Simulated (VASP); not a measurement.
Wanted: the native input for a VASP 6.6.1 run.

```
Task                   : electric field gradients
Functional             : r2SCAN
Potentials or basis    : VASP PAW PBE potentials, release 64 (Tm, Bi_d)
Cutoff                 : 520 eV
k mesh                 : 10 × 10 × 10
Occupations            : fermi-dirac, width 0.03 eV
Spin                   : collinear spin, ferromagnetic start
Starting moments       : [2.0, 0.0] μB
Dipole correction      : no
Further INCAR settings : ALGO = Normal; EDIFF = 1e-08; NBANDS = 30
```

Crystal: TmBi (rocksalt type).

```
Tm Bi
1.0
     0.00000    3.19689    3.19689
     3.19689    0.00000    3.19689
     3.19689    3.19689    0.00000
Tm Bi
1 1
Direct
  0.00000 0.00000 0.00000
  0.50000 0.50000 0.50000
```

One way to write it, as run:

POSCAR

```
TmBi
1.0
    0.0000000000      3.1968905321      3.1968905321
    3.1968905321      0.0000000000      3.1968905321
    3.1968905321      3.1968905321      0.0000000000
Tm Bi
1 1
Direct
    0.0000000000      0.0000000000      0.0000000000
    0.5000000000      0.5000000000      0.5000000000
```

INCAR.step1

```
PREC = Accurate ; ENCUT = 520
ISMEAR = -1 ; SIGMA = 0.03
LREAL = F ; LASPH = T
NELM = 150 ; ISPIN = 2
MAGMOM = 2 0 ; LMAXMIX = 6
NBANDS = 30 ; GGA = PE
ALGO = Normal ; EDIFF = 1E-4
LWAVE = T ; LCHARG = F
```

INCAR.step2

```
PREC = Accurate ; ENCUT = 520
EDIFF = 1E-8 ; ISMEAR = -1
SIGMA = 0.03 ; LREAL = F
LASPH = T ; NELM = 150
ALGO = Normal ; ISIF = 2
LWAVE = F ; LCHARG = F
ISPIN = 2 ; MAGMOM = 2 0
LORBIT = 11 ; LMAXMIX = 6
METAGGA = R2SCAN ; LMIXTAU = T
LEFG = T ; NBANDS = 30
ISTART = 1
```

KPOINTS

```
regular mesh
0
Gamma
  10 10 10
```

Potentials or basis: VASP PAW PBE potentials, release 64 (Tm, Bi_d).

Launch:

```bash
$ cat potpaw_PBE.64/Tm/POTCAR potpaw_PBE.64/Bi_d/POTCAR > POTCAR
$ cp INCAR.step1 INCAR
$ mpirun -np 1 vasp_std > vasp.out
$ cp INCAR.step2 INCAR
$ mpirun -np 1 vasp_std > vasp.out
```

Results of the run:

The pressure is -1.3 GPa and the net moment is 1.65 μB per cell. The site moments are Tm +1.51; Bi +0.04 μB and the largest electric field gradient by atom is under 0.05 V/Å² on every atom. The valence electrons inside the program's atomic spheres are Tm 20.76; Bi 13.01.

Caveat: the magnetic or orbital state may not be the lowest; the PAW data sets were made with another functional, which shifts forces and pressure a little.

It took 9.6 min on 1 thread of Intel(R) Xeon(R) 6975P-C (Granite Rapids), with other jobs on the host, peak memory 0.36 GiB.
